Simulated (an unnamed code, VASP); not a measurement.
**Zr2Pb2O3 in VASP and in the unnamed code**

Contents of INCAR:

```
SYSTEM = Zr2Pb2O3
ALGO = Normal
EDIFF = 1E-7
EDIFFG = -0.08
ENCUT = 1340
GGA = PE
GGA_COMPAT = .FALSE.
IBRION = 2
ISIF = 3
ISMEAR = 0
LASPH = .TRUE.
LCHARG = .FALSE.
LREAL = .FALSE.
LWAVE = .FALSE.
NELM = 120
NELMIN = 4
NSW = 36
PREC = Accurate
SIGMA = 0.2
```

File KPOINTS:

```
k-points
0
G
  4 4 4
  0 0 0
```

The input POSCAR:

```
Zr2Pb2O3
1.0
   -2.8416583800      2.8416583800      4.1990146700
    2.8416583800     -2.8416583800      4.1990146700
    2.8416583800      2.8416583800     -4.1990146700
Zr Pb O
2 2 3
Direct
    0.3035744800      0.3035744800      0.0000000000
    0.6964255200      0.6964255200      0.0000000000
    0.5000000000      0.0000000000      0.5000000000
    0.0000000000      0.5000000000      0.5000000000
    0.7500000000      0.2500000000      0.5000000000
    0.2500000000      0.7500000000      0.5000000000
    0.0000000000      0.0000000000      0.0000000000
```

Input for the unnamed code:

```yaml
crystal:
  lattice:
    - [-2.84165838, 2.84165838, 4.19901467]
    - [2.84165838, -2.84165838, 4.19901467]
    - [2.84165838, 2.84165838, -4.19901467]
  atoms:
    - { symbol: Zr, position: [0.30357448, 0.30357448, 0.0] }
    - { symbol: Zr, position: [0.69642552, 0.69642552, 0.0] }
    - { symbol: Pb, position: [0.5, 0.0, 0.5] }
    - { symbol: Pb, position: [0.0, 0.5, 0.5] }
    - { symbol: O, position: [0.75, 0.25, 0.5] }
    - { symbol: O, position: [0.25, 0.75, 0.5] }
    - { symbol: O, position: [0.0, 0.0, 0.0] }
basis:
  ecutwfc: 420
kpoints:
  mp_grid: { grid: [4, 4, 4] }
hamiltonian:
  xc: pbe
scf:
  occupations: { method: gaussian, width: 0.2 }
  lower_state_search: "off"
output:
  forces: true
  stress: true
  eigenvalues: true
relax:
  adjacent_minimum: "off"
  f_tol: 0.08
  max_steps: 16
  cell: { stress_tol: 0.8 }
```

Alike in both runs: task relaxation of cell and atoms; functional PBE; k mesh 4 × 4 × 4; occupations gaussian, width 0.2 eV; no spin polarisation.

```csv
,VASP,unnamed code
version,VASP 6.6.1,unnamed code
potentials or method,"VASP PAW PBE potentials, release 64 (Zr_sv, Pb_d, O_h)","scalar-relativistic, plane waves, PAW"
plane-wave cutoff (eV),1340,420
valence electrons in the cell,70,70
```

VASP gave:

```
gap on the k mesh at the Fermi level, each at its own relaxed structure (eV)  : none
relaxed volume (Å³/atom)                                                      : 17.39
relaxed length of the cell vector where the two differ most in proportion (Å) : 6.592
```

Task: Estimate the unnamed code's values.

Result: gap on the k mesh at the Fermi level, each at its own relaxed structure (eV): none; relaxed volume (Å³/atom): 17.59; relaxed length of the cell vector where the two differ most in proportion (Å): 6.664.

A gap of «none» marks a metal or a gap that the smearing closes.

The k mesh is coarse, so the values compare programs but aren't converged. Spin-orbit coupling is off throughout.

Run times:

|  | VASP | unnamed code |
| --- | --- | --- |
| wall time | not given | 238 s |
| run on | 1 core | 1 thread |
| processor | Intel Xeon 6975P-C (Granite Rapids) | Intel Xeon at 2.5 GHz (Skylake/Cascade Lake) |
| launch command | `mpirun -np 1 vasp_std > vasp.out` | `dft run input.yaml --threads 1 --pin off --max-ram 2560MiB --backend cpu --events-out ev --progress --plain --runs-dir out` |

Each time is that of a single run on a host shared with other jobs, which can slow it. The unnamed code's time covers its whole relaxation, of 15 steps. The unnamed code was a development build.
